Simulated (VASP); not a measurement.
Set up this calculation in VASP 6.6.1, as the native input.

- Task: single point
- Functional: r2SCAN
- Potentials or basis: VASP PAW PBE potentials, release 64 (Al, N)
- Cutoff: 520 eV
- k mesh: 12 × 12 × 6
- Occupations: gaussian, width 0.05 eV
- Spin: no spin polarisation
- Dipole correction: no
- Further INCAR settings: ALGO = Normal; EDIFF = 1e-06; NBANDS = 16

Crystal: AlN.

```
CELL_PARAMETERS angstrom
3.10667 0.00000 0.00000
-1.55333 2.69045 0.00000
0.00000 0.00000 4.97840
ATOMIC_POSITIONS crystal
Al 0.34216 0.67108 0.00326
Al 0.67549 0.33775 0.50326
N 0.33333 0.66667 0.38331
N 0.66667 0.33333 0.88331
```

This cell differs from its parent crystal: all Al atoms moved -0.025 Å, as atom 1 towards its neighbour atom 4 (N) at 1.888 Å.

The input as run:

POSCAR

```
AlN
1.0
    3.1066653386      0.0000000000      0.0000000000
   -1.5533326693      2.6904511043      0.0000000000
    0.0000000000      0.0000000000      4.9784048354
Al N
2 2
Direct
    0.3421610924      0.6710805462      0.0032605244
    0.6754944257      0.3377472129      0.5032605244
    0.3333333333      0.6666666667      0.3833070976
    0.6666666667      0.3333333333      0.8833070976
```

INCAR.step1

```
PREC = Accurate ; ENCUT = 520
ISMEAR = 0 ; SIGMA = 0.05
LREAL = False ; LASPH = True
NELM = 80 ; NBANDS = 16
GGA = PE ; ALGO = Normal
EDIFF = 1E-4 ; LWAVE = True
LCHARG = False
```

INCAR.step2

```
PREC = Accurate ; ENCUT = 520
EDIFF = 1E-6 ; ISMEAR = 0
SIGMA = 0.05 ; LREAL = False
LASPH = True ; NELM = 80
ALGO = Normal ; ISIF = 2
LWAVE = False ; LCHARG = True
METAGGA = R2SCAN ; LMIXTAU = True
LELF = True ; LVHAR = True
NBANDS = 16 ; ISTART = 1
```

KPOINTS

```
regular mesh
0
Gamma
  12 12 6
```

Potentials or basis: VASP PAW PBE potentials, release 64 (Al, N).

Launch:

```console
$ cat potpaw_PBE.64/Al/POTCAR potpaw_PBE.64/N/POTCAR > POTCAR
$ cp INCAR.step1 INCAR
$ mpirun -np 1 vasp_std > vasp.out
$ cp INCAR.step2 INCAR
$ mpirun -np 1 vasp_std > vasp.out
```

It gave:

```yaml
Pressure: -0.3 GPa
Largest_force: 0.392 eV/Å
Band_gap_on_the_k_mesh: 4.94 eV
```

Caveat: the cell differs from its parent crystal (all Al atoms moved -0.025 Å, as atom 1 towards its neighbour atom 4 (N) at 1.888 Å); the PAW data sets were made with another functional, which shifts forces and pressure a little.

Run time: 6.2 min on 1 thread of Intel(R) Xeon(R) Platinum 8259CL CPU @ 2.50GHz (Skylake/Cascade Lake) (shared host), peak memory 0.26 GiB.
